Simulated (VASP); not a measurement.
# SrLiBr3 (Pmc2_1) in VASP: single point with PBE

Aim: the single point of SrLiBr3 with PBE.

Everything below comes from runs of VASP 6.6.1. Logs are shortened: lines on timing, memory, paths and dates and some standing lists are left out, and cuts for length are marked.

### Step 1. The cell of the first run

It takes space group Pmc2_1 (No. 26, orthorhombic). The conventional cell has a = 4.401 Å, b = 8.638 Å, c = 8.210 Å, α = 90.00°, β = 90.00°, γ = 90.00°. Within 3.3 Å of Li (site symmetry m) lie 4 Br at 2.53 to 2.60 Å. Sr (site symmetry m) has 8 Br at 3.18 to 3.29 Å and 2 Li at 4.21 Å and 4 Sr at 4.40 to 4.52 Å within 4.6 Å. Br (site symmetry m) has 2 Li at 2.57 to 2.60 Å and 2 Sr at 3.18 Å within 3.4 Å. Within 3.3 Å of Br (site symmetry m) lie 2 Li at 2.53 Å and 2 Sr at 3.22 to 3.23 Å. Br (site symmetry m) has 4 Sr at 3.18 to 3.29 Å and 10 Br at 3.64 to 4.40 Å and 2 Li at 4.06 to 4.09 Å within 4.5 Å.

### Step 2. Single point, PBE

INCAR reads:

```
SYSTEM = SrLiBr3
  PREC = Accurate
  ENCUT = 520
  EDIFF = 1E-6
  ISMEAR = 0
  SIGMA = 0.02
  LREAL = .False.
  LASPH = .True.
  NELM = 60
  ALGO = Normal
  ISIF = 2
  LWAVE = .False.
  LCHARG = .False.
  GGA = PE
  NBANDS = 45
```

KPOINTS reads:

```
regular mesh
0
Gamma
  6 4 4
  0 0 0
```

POSCAR reads:

```
SrLiBr3
1.0
    4.4014000523      0.0000000000      0.0000000000
    0.0000000000      8.6382629690      0.0000000000
    0.0000000000      0.0000000000      8.2098748307
Li Sr Br
2 2 6
Direct
    0.5000000000      0.3827403305      0.5536130373
    0.5000000000      0.6172596695      0.0536130373
    0.0000000000      0.8908126747      0.3819026703
    0.0000000000      0.1091873253      0.8819026703
    0.5000000000      0.6245675231      0.3705635933
    0.5000000000      0.3754324769      0.8705635933
    0.0000000000      0.2426419392      0.5162801406
    0.5000000000      0.9280561680      0.6775558085
    0.5000000000      0.0719438320      0.1775558085
    0.0000000000      0.7573580608      0.0162801406
```

Potentials or basis: VASP PAW PBE potentials, release 64 (Li_sv, Sr_sv, Br).

Run with:

```
$ cat potpaw_PBE.64/Li_sv/POTCAR potpaw_PBE.64/Sr_sv/POTCAR potpaw_PBE.64/Br/POTCAR > POTCAR
$ mpirun -np 1 vasp_std > vasp.out
```

OUTCAR:

```text
SYSTEM = SrLiBr3
   PREC = Accurate
   ENCUT = 520
   EDIFF = 1E-6
   ISMEAR = 0
   LREAL = .False.
   LASPH = .True.
   NELM = 60
   ISIF = 2
   GGA = PE

 ion  position               nearest neighbor table
   1  0.500  0.383  0.554-   7 2.53   7 2.53   5 2.57   6 2.60
   2  0.500  0.617  0.054-  10 2.53  10 2.53   6 2.57   5 2.60
   3  0.000  0.891  0.382-   9 3.18   9 3.18   5 3.18   5 3.18  10 3.22   7 3.23   8 3.29   8 3.29
                             4 4.52   4 4.52
   4  0.000  0.109  0.882-   8 3.18   8 3.18   6 3.18   6 3.18   7 3.22  10 3.23   9 3.29   9 3.29
                             3 4.52   3 4.52
   5  0.500  0.625  0.371-   1 2.57   2 2.60   3 3.18   3 3.18
   6  0.500  0.375  0.871-   2 2.57   1 2.60   4 3.18   4 3.18
   7  0.000  0.243  0.516-   1 2.53   1 2.53   4 3.22   3 3.23
   8  0.500  0.928  0.678-   4 3.18   4 3.18   3 3.29   3 3.29
   9  0.500  0.072  0.178-   3 3.18   3 3.18   4 3.29   4 3.29
  10  0.000  0.757  0.016-   2 2.53   2 2.53   3 3.22   4 3.23

  LATTYP: Found a simple orthorhombic cell.
 ALAT       =     4.4014000523
 B/A-ratio  =     1.8652871207
 C/A-ratio  =     1.9626170915

  Lattice vectors:

 A1 = (  -4.4014000523,   0.0000000000,   0.0000000000)
 A2 = (   0.0000000000,   0.0000000000,   8.2098748307)
 A3 = (   0.0000000000,   8.6382629690,   0.0000000000)

Analysis of symmetry for initial positions (statically):
=====================================================================
 Subroutine PRICEL returns:
 Original cell was already a primitive cell.

 Routine SETGRP: Setting up the symmetry group for a
 simple orthorhombic supercell.

 Subroutine GETGRP returns: Found  4 space group operations
 (whereof  2 operations were pure point group operations)
 out of a pool of  8 trial point group operations.

The static configuration has the point symmetry C_1h.
 The point group associated with its full space group is C_2v.

Analysis of symmetry for dynamics (positions and initial velocities):
=====================================================================
 Subroutine PRICEL returns:
 Original cell was already a primitive cell.

 Routine SETGRP: Setting up the symmetry group for a
 simple orthorhombic supercell.

 Subroutine GETGRP returns: Found  4 space group operations
 (whereof  2 operations were pure point group operations)
 out of a pool of  8 trial point group operations.

The dynamic configuration has the point symmetry C_1h.
 The point group associated with its full space group is C_2v.

 Subroutine INISYM returns: Found  4 space group operations
 (whereof  2 operations are pure point group operations),
[... 123 lines left out ...]
   NELECT =      68.0000    total number of electrons
   NUPDOWN=      -1.0000    fix difference up-down
   EMIN   =  10.00;   EMAX   =-10.00  energy-range for DOS
   EFERMI =   0.00;   METHOD = LEGACY
   ISMEAR =     0;   SIGMA  =   0.02  broadening in eV -4-tet -1-fermi 0-gaus
   EFERMI_NEDOS =   21; number of points for ismear=-14 and -15
   IALGO  =     38    algorithm
   IMIX   =      4    mixing-type and parameters
     AMIX     =   0.40;   BMIX     =  1.00
     AMIX_MAG =   1.60;   BMIX_MAG =  1.00
  volume/ion in A,a.u.               =      31.21       210.64
  Fermi-wavevector in a.u.,A,eV,Ry     =   0.985054  1.861481 13.202150  0.970331
  Thomas-Fermi vector in A             =   2.116332
   LORBIT       =      0    0 simple, 1 ext, 2 COOP (PROOUT), +10 PAW based schemes
   GGA     = PE    functional components
   LHFCALC =     F    Hartree Fock is set to
   AEXX    =    0.0000 exact exchange contribution
   IVDW    =     0    specifies the selected vdW correction
   LEPSILON=     F    determine dielectric tensor
   LRPA    =     F    only Hartree local field effects (RPA)
 non-spin polarized calculation
 Gauss-broadening in eV      SIGMA  =   0.02
  energy-cutoff  :      520.00
  volume of cell :      312.14
 maximum number of plane-waves:      8432
 NGX is ok and might be reduce to    36

 number of electron      67.9999999 magnetization

 Free energy of the ion-electron system (eV)
  ---------------------------------------------------
  ext. energy  EPLUGINS =         0.00000000
  ---------------------------------------------------
  free energy    TOTEN  =       -35.80223633 eV

  energy without entropy =      -35.80223633  energy(sigma->0) =      -35.80223633

 E-fermi :  -0.4035     XC(G=0):  -7.7086

 val. band max:       -0.5066889923   @ k =   0.0000   0.5000   0.5000
 cond. band min:       3.7557998339   @ k =   0.0000   0.0000   0.0000
 fundamental gap:      4.2624888261
 Fermi energy:        -0.4035243153

 k-point     1 :       0.0000    0.0000    0.0000
  band No.  band energies     occupation
      1     -44.6811      2.00000
      2     -44.6810      2.00000
      3     -34.2932      2.00000
      4     -34.2906      2.00000
      5     -16.4199      2.00000
      6     -16.3411      2.00000
[... 1141 lines left out ...]
     44       6.5190      0.00000
     45       7.0039      0.00000

 [... further k-points ...]

------------------------ aborting loop because EDIFF is reached ----------------------------------------

  FORCE on cell =-STRESS in cart. coord.  units (eV):
  Direction    XX          YY          ZZ          XY          YZ          ZX
  --------------------------------------------------------------------------------------
  -------------------------------------------------------------------------------------
  Total        0.0763518      0.0782961      0.0683895      0.0000000      0.0000000      0.0000000
  in kB        0.3919007      0.4018806      0.3510314      0.0000000      0.0000000      0.0000000
  external PRESSURE =       0.3816042 kB  Pullay stress =       0.0000000 kB

 VOLUME and BASIS-vectors are now :
 -----------------------------------------------------------------------------
  energy-cutoff  :      520.00
  volume of cell :      312.14
      direct lattice vectors                 reciprocal lattice vectors
     4.401400052  0.000000000  0.000000000     0.227200434  0.000000000  0.000000000
     0.000000000  8.638262969  0.000000000     0.000000000  0.115764015  0.000000000
     0.000000000  0.000000000  8.209874831     0.000000000  0.000000000  0.121804537

 POSITION                                       TOTAL-FORCE (eV/Angst)
 -----------------------------------------------------------------------------------
      2.20070      3.30621      4.54509         0.000000      0.000123      0.000857
      2.20070      5.33205      0.44016         0.000000     -0.000123      0.000857
      0.00000      7.69507      3.13537         0.000000     -0.001402      0.002762
      0.00000      0.94319      7.24031         0.000000      0.001402      0.002762
      2.20070      5.39518      3.04228         0.000000     -0.015596      0.007029
      2.20070      3.24308      7.14722         0.000000      0.015596      0.007029
      0.00000      2.09600      4.23860         0.000000      0.007957     -0.007319
      2.20070      8.01679      5.56265         0.000000     -0.005390     -0.003329
      2.20070      0.62147      1.45771         0.000000      0.005390     -0.003329
      0.00000      6.54226      0.13366         0.000000     -0.007957     -0.007319
 -----------------------------------------------------------------------------------
    total drift:                                0.000000      0.000000      0.001229

  FREE ENERGIE OF THE ION-ELECTRON SYSTEM (eV)
  ---------------------------------------------------
  free  energy   TOTEN  =       -35.8022363290 eV

  energy  without entropy=      -35.8022363290  energy(sigma->0) =      -35.80223633
```

stdout:

```text
POSCAR found type information on POSCAR LiSrBr
 POSCAR found :  3 types and      10 ions
 scaLAPACK will be used
 LDA part: xc-table for (Slater+PW92), standard interpolation
 POSCAR, INCAR and KPOINTS ok, starting setup
 FFT: planning ... GRIDC
 FFT: planning ... GRID_SOFT
 FFT: planning ... GRID
 WAVECAR not read
 entering main loop
```

Wall time 9.7 min (1 thread of Intel Xeon (Emerald Rapids), shared host); peak memory 0.65 GiB.

Results:

| Item | Value |
| --- | --- |
| Free energy | -35.8022 eV |
| Largest force | 0.017 eV/Å |
| Band gap on the k mesh | 4.26 eV (least direct gap 4.31 eV) |

Forces on the atoms (eV/Å):
```
Li   0.000  0.000  0.001
Li   0.000  0.000  0.001
Sr   0.000 -0.001  0.003
Sr   0.000  0.001  0.003
Br   0.000 -0.016  0.007
Br   0.000  0.016  0.007
Br   0.000  0.008 -0.007
Br   0.000 -0.005 -0.003
Br   0.000  0.005 -0.003
Br   0.000 -0.008 -0.007
```

Caveat: the cutoff is under 1.25 times the usual one of these potentials, so pressure, stress and relaxed cells hold a basis-set (Pulay) error.
